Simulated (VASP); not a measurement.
# GeBrN (P1) in VASP: single point with PBE

Aim: the single point of GeBrN with PBE.

All numbers are computed with VASP 6.6.1; they aren't measurements. Logs are shortened: lines on timing, memory, paths and dates and some standing lists are left out, and cuts for length are marked.

## Step 1: The cell of the first run

The typed cell holds 6 atoms: a = 4.181 Å, b = 3.526 Å, c = 8.791 Å, α = 88.07°, β = 90.32°, γ = 82.98°.

## Step 2: Single point, PBE

INCAR reads:

```
ALGO     = Normal         # electronic algorithm
EDIFF    = 1E-6           # SCF threshold, eV
ENCUT    = 600            # plane-wave cutoff, eV
GGA      = PE             # functional
GGA_COMPAT= False        
ISIF     = 2              # what is computed and relaxed
ISMEAR   = 1              # smearing method
LASPH    = True           # aspherical terms in the spheres
LCHARG   = True           # write CHGCAR
LELF     = True           # ELF
LREAL    = False          # projectors in reciprocal space
LVHAR    = True         
LWAVE    = False          # write WAVECAR
NBANDS   = 35             # bands
NELM     = 120            # most SCF steps
PREC     = Accurate       # precision mode
SIGMA    = 0.0819         # smearing width, eV
```

KPOINTS reads:

```
Automatic mesh
0
Gamma
  4 5 2
  0.5 0.5 0
```

POSCAR reads:

```
GeBrN
1.0
    4.1731030600      0.2519701100     -0.0138007600
    0.2192189600      3.5183146600      0.0604187300
   -0.0291744600      0.1468030500      8.7897022000
Ge N Br
2 2 2
Direct
    0.0279840000      0.4218950000      0.1147850000
    0.4668280000      0.0616770000      0.9164000000
    0.0231770000      0.0262400000      0.9405510000
    0.4797690000      0.4977570000      0.0155520000
    0.0862570000      0.0645640000      0.3285210000
    0.4965450000      0.4950540000      0.6885090000
```

Potentials or basis: VASP PAW PBE potentials, release 64 (Ge_d, N, Br).

On the command line:

```sh
cat potpaw_PBE.64/Ge_d/POTCAR potpaw_PBE.64/N/POTCAR potpaw_PBE.64/Br/POTCAR > POTCAR
mpirun -np 1 vasp_std > vasp.out
```

OUTCAR:

```text
EDIFF = 1E-6
   ENCUT = 600
   GGA = PE
   ISIF = 2
   ISMEAR = 1
   LASPH = True
   LREAL = False
   NELM = 120
   PREC = Accurate

 ion  position               nearest neighbor table
   1  0.028  0.422  0.115-   3 2.11   4 2.13   5 2.22   2 2.76
   2  0.467  0.062  0.916-   4 1.80   3 1.89   4 2.14   3 2.32   6 2.49   1 2.76
   3  0.023  0.026  0.941-   2 1.89   1 2.11   2 2.32
   4  0.480  0.498  0.016-   2 1.80   1 2.13   2 2.14
   5  0.086  0.065  0.329-   1 2.22
   6  0.497  0.495  0.689-   2 2.49

  LATTYP: Found a triclinic cell.
 ALAT       =     3.5256553181
 B/A-ratio  =     1.6418954667
 C/A-ratio  =     2.4934304868
 COS(alpha) =     0.0164103545
 COS(beta)  =     0.0335925648
 COS(gamma) =     0.6972723290

  Lattice vectors:

 A1 = (  -0.2192189600,  -3.5183146600,  -0.0604187300)
 A2 = (  -4.3923220200,  -3.7702847700,  -0.0466179700)
 A3 = (   0.0291744600,  -0.1468030500,  -8.7897022000)

Analysis of symmetry for initial positions (statically):
=====================================================================
 Subroutine PRICEL returns:
 Original cell was already a primitive cell.

 Routine SETGRP: Setting up the symmetry group for a
 triclinic supercell.

 Subroutine GETGRP returns: Found  1 space group operations
 (whereof  1 operations were pure point group operations)
 out of a pool of  2 trial point group operations.

The static configuration has the point symmetry C_1 .

Analysis of symmetry for dynamics (positions and initial velocities):
=====================================================================
 Subroutine PRICEL returns:
 Original cell was already a primitive cell.

 Routine SETGRP: Setting up the symmetry group for a
 triclinic supercell.

 Subroutine GETGRP returns: Found  1 space group operations
 (whereof  1 operations were pure point group operations)
 out of a pool of  2 trial point group operations.

The dynamic configuration has the point symmetry C_1 .

 Subroutine INISYM returns: Found  1 space group operations
 (whereof  1 operations are pure point group operations),
 and found     1 'primitive' translations

----------------------------------------------------------------------------------------

                                     Primitive cell

  volume of cell :     128.5281

  direct lattice vectors                    reciprocal lattice vectors
     4.173103060  0.251970110 -0.013800760     0.240539332 -0.015005526  0.001049007
     0.219218960  3.518314660  0.060418730    -0.017247340  0.285384475 -0.004823655
    -0.029174460  0.146803050  8.789702200     0.000496227 -0.001985239  0.113804301

  length of vectors
     4.180725840  3.525655318  8.790976456     0.241009204  0.285945864  0.113822697

  position of ions in fractional coordinates (direct lattice)
     0.027984000  0.421895000  0.114785000
     0.466828000  0.061677000  0.916400000
     0.023177000  0.026240000  0.940551000
     0.479769000  0.497757000  0.015552000
     0.086257000  0.064564000  0.328521000
     0.496545000  0.495054000  0.688509000

  ion indices of the primitive-cell ions
   primitive index   ion index
                 1           1
                 2           2
                 3           3
                 4           4
                 5           5
                 6           6

----------------------------------------------------------------------------------------

 KPOINTS: Automatic mesh

Automatic generation of k-mesh.
 Grid dimensions read from file:
 generate k-points for:    4    5    2

 Generating k-lattice:

  Cartesian coordinates                     Fractional coordinates (reciprocal lattice)
     0.060134833 -0.003751381  0.000262252     0.250000000  0.000000000  0.000000000
    -0.003449468  0.057076895 -0.000964731    -0.000000000  0.200000000  0.000000000
     0.000248114 -0.000992619  0.056902151     0.000000000  0.000000000  0.500000000

  Length of vectors
     0.060252301  0.057189173  0.056911349

  Shift w.r.t. Gamma in fractional coordinates (k-lattice)
     0.500000000  0.500000000  0.000000000

 Subroutine IBZKPT returns following result:
 ===========================================

 Found     20 irreducible k-points:

 Following reciprocal coordinates:
            Coordinates               Weight
  0.125000  0.100000  0.000000      2.000000
  0.375000  0.100000  0.000000      2.000000
 -0.375000  0.100000  0.000000      2.000000
 -0.125000  0.100000  0.000000      2.000000
  0.125000  0.300000  0.000000      2.000000
  0.375000  0.300000  0.000000      2.000000
[... 12 lines left out ...]
  0.125000  0.500000  0.500000      2.000000
  0.375000  0.500000  0.500000      2.000000
   k-points           NKPTS =     20   k-points in BZ     NKDIM =     20   number of bands    NBANDS=     35
   number of dos      NEDOS =    301   number of ions     NIONS =      6
   total plane-waves  NPLWV =  70560
   dimension x,y,z NGX =    36 NGY =   28 NGZ =   70
   dimension x,y,z NGXF=    72 NGYF=   56 NGZF=  140
   ions per type =               2   2   2
   NGX,Y,Z   is equivalent  to a cutoff of  14.32, 13.20, 13.24 a.u.
   NGXF,Y,Z  is equivalent  to a cutoff of  28.63, 26.41, 26.48 a.u.
 SYSTEM =  unknown system
   PREC   = accura    normal or accurate (medium, high low for compatibility)
   ISTART =      0    job   : 0-new  1-cont  2-samecut
   ICHARG =      2    charge: 1-file 2-atom 10-const
   ISPIN  =      1    spin polarized calculation?
   LNONCOLLINEAR =      F non collinear calculations
   LSORBIT =      F    spin-orbit coupling
   LASPH  =      T    aspherical Exc in radial PAW
   ENCUT  =  600.0 eV  44.10 Ry    6.64 a.u.   8.35  7.04 17.56*2*pi/ulx,y,z
   NELM   =    120;   NELMIN=  2; NELMDL= -5     # of ELM steps
   EDIFF  = 0.1E-05   stopping-criterion for ELM
   LREAL  =      F    real-space projection
   EDIFFG = 0.1E-04   stopping-criterion for IOM
   NSW    =      0    number of steps for IOM
   IBRION =     -1    ionic relax: 0-MD 1-quasi-New 2-CG
   NFREE  =      0    steps in history (QN), initial steepest desc. (CG)
   ISIF   =      2    stress and relaxation
   ISYM   =      2    0-nonsym 1-usesym 2-fastsym
   POTIM  = 0.5000    time-step for ionic-motion
   TEBEG  =    0.0;   TEEND  =   0.0 temperature during run
   PSTRESS=    0.0 pullay stress
   NELECT =      52.0000    total number of electrons
   NUPDOWN=      -1.0000    fix difference up-down
   EMIN   =  10.00;   EMAX   =-10.00  energy-range for DOS
   EFERMI =   0.00;   METHOD = LEGACY
   ISMEAR =     1;   SIGMA  =   0.08  broadening in eV -4-tet -1-fermi 0-gaus
   EFERMI_NEDOS =   21; number of points for ismear=-14 and -15
   IALGO  =     38    algorithm
   IMIX   =      4    mixing-type and parameters
     AMIX     =   0.40;   BMIX     =  1.00
     AMIX_MAG =   1.60;   BMIX_MAG =  1.00
  volume/ion in A,a.u.               =      21.42       144.56
  Fermi-wavevector in a.u.,A,eV,Ry     =   1.210812  2.288102 19.947020  1.466065
  Thomas-Fermi vector in A             =   2.346347
   LORBIT       =      0    0 simple, 1 ext, 2 COOP (PROOUT), +10 PAW based schemes
   GGA     = PE    functional components
   LHFCALC =     F    Hartree Fock is set to
   AEXX    =    0.0000 exact exchange contribution
   IVDW    =     0    specifies the selected vdW correction
   LEPSILON=     F    determine dielectric tensor
   LRPA    =     F    only Hartree local field effects (RPA)
 non-spin polarized calculation
 Methfessel and Paxton  Order N= 1 SIGMA  =   0.08
  energy-cutoff  :      600.00
  volume of cell :      128.53
 maximum number of plane-waves:      4305
 NGX is ok and might be reduce to    36
   NGX = 17   NGY = 15   NGZ = 35

 number of electron      52.0000007 magnetization

 Free energy of the ion-electron system (eV)
  ---------------------------------------------------
  ext. energy  EPLUGINS =         0.00000000
  ---------------------------------------------------
  free energy    TOTEN  =       -26.23590855 eV

  energy without entropy =      -26.23723659  energy(sigma->0) =      -26.23635123

 E-fermi :   2.4727     XC(G=0):  -8.9095

 val. band max:        2.3993300664   @ k =   0.3750   0.3000   0.0000
 cond. band min:       2.5595404269   @ k =   0.3750   0.5000   0.5000
 fundamental gap:      0.1602103605
 Fermi energy:         2.4727424984

 k-point     1 :       0.1250    0.1000    0.0000
  band No.  band energies     occupation
      1     -22.9707      2.00000
      2     -22.9198      2.00000
      3     -22.9055      2.00000
      4     -22.8816      2.00000
      5     -22.8757      2.00000
      6     -22.6928      2.00000
[... 27 lines left out ...]
     34       9.7026      0.00000
     35      10.4783      0.00000

 k-point     2 :       0.3750    0.1000    0.0000
  band No.  band energies     occupation
      1     -22.9699      2.00000
      2     -22.9194      2.00000
      3     -22.8993      2.00000
      4     -22.8844      2.00000
      5     -22.8745      2.00000
      6     -22.6921      2.00000
[... 27 lines left out ...]
     34      10.1498      0.00000
     35      10.3938      0.00000

 k-point     3 :      -0.3750    0.1000    0.0000
  band No.  band energies     occupation
      1     -22.9698      2.00000
      2     -22.9191      2.00000
      3     -22.8998      2.00000
      4     -22.8841      2.00000
      5     -22.8745      2.00000
      6     -22.6923      2.00000
[... 27 lines left out ...]
     34      10.1126      0.00000
     35      10.4521      0.00000
[... 571 lines left out ...]
 k-point    19 :       0.1250    0.5000    0.5000
  band No.  band energies     occupation
      1     -22.9801      2.00000
      2     -22.9161      2.00000
      3     -22.9012      2.00000
      4     -22.8799      2.00000
      5     -22.8765      2.00000
      6     -22.6980      2.00000
[... 27 lines left out ...]
     34      10.2509      0.00000
     35      10.5569      0.00000

 k-point    20 :       0.3750    0.5000    0.5000
  band No.  band energies     occupation
      1     -22.9797      2.00000
      2     -22.9171      2.00000
      3     -22.8958      2.00000
      4     -22.8792      2.00000
      5     -22.8762      2.00000
      6     -22.6967      2.00000
[... 27 lines left out ...]
     34      10.0454      0.00000
     35      10.7779      0.00000

------------------------ aborting loop because EDIFF is reached ----------------------------------------

  FORCE on cell =-STRESS in cart. coord.  units (eV):
  Direction    XX          YY          ZZ          XY          YZ          ZX
  --------------------------------------------------------------------------------------
  -------------------------------------------------------------------------------------
  Total       -4.7103896      0.3494311      4.3907062     -5.0911395      0.6794870     -0.4589485
  in kB      -58.7177291      4.3558603     54.7326908    -63.4639963      8.4701981     -5.7210582
  external PRESSURE =       0.1236074 kB  Pullay stress =       0.0000000 kB

 VOLUME and BASIS-vectors are now :
 -----------------------------------------------------------------------------
  energy-cutoff  :      600.00
  volume of cell :      128.53
      direct lattice vectors                 reciprocal lattice vectors
     4.173103060  0.251970110 -0.013800760     0.240539332 -0.015005526  0.001049007
     0.219218960  3.518314660  0.060418730    -0.017247340  0.285384475 -0.004823655
    -0.029174460  0.146803050  8.789702200     0.000496227 -0.001985239  0.113804301

 POSITION                                       TOTAL-FORCE (eV/Angst)
 -----------------------------------------------------------------------------------
      0.20592      1.50826      1.03403        -0.569842      1.282092     -4.911531
      1.93491      0.46916      8.05217         0.904019     -2.488089     -2.683212
      0.07503      0.23624      8.26843        -1.181275      0.642788      2.182943
      2.11079      1.87444      0.16015         0.714565      1.481156      4.191188
      0.36453      0.29712      2.89031         0.083346     -0.892522      1.995285
      2.16057      1.96795      6.07485         0.049187     -0.025426     -0.774674
 -----------------------------------------------------------------------------------
    total drift:                                0.000387     -0.000212      0.001341

  FREE ENERGIE OF THE ION-ELECTRON SYSTEM (eV)
  ---------------------------------------------------
  free  energy   TOTEN  =       -26.2359085502 eV

  energy  without entropy=      -26.2372365946  energy(sigma->0) =      -26.23635123
```

Run time: 96 s. Hardware: 1 thread of Intel Xeon (Emerald Rapids), shared host; peak memory 0.31 GiB.

Results:

```
Free energy            : -26.2359 eV
Pressure               : 0.0 GPa
Largest force          : 5.108 eV/Å
Band gap on the k mesh : 0.16 eV (least direct gap 0.33 eV)
```

Forces on the atoms (eV/Å):
```
Ge  -0.570  1.282 -4.912
Ge   0.904 -2.488 -2.683
N   -1.181  0.643  2.183
N    0.715  1.481  4.191
Br   0.083 -0.893  1.995
Br   0.049 -0.025 -0.775
```

Levels at points of the mesh, in eV from the valence-band top:
| k point | band 23 | band 24 | band 25 | band 26 | band 27 | band 28 | band 29 | band 30 |
| --- | --- | --- | --- | --- | --- | --- | --- | --- |
| (0.12, 0.10, 0.00) | -1.68 | -1.48 | -1.21 | -0.35 | 0.29 | 0.74 | 4.09 | 4.28 |

Caveat: the stress differs along the axes, from -6 to 5 GPa; semilocal functionals underestimate gaps, and a narrow one can read as zero; a shifted mesh leaves out Γ, where band edges can lie; forces of over 1 eV/Å act on the atoms, so gaps and moduli don't describe the material at rest. A k mesh can miss the band edges.
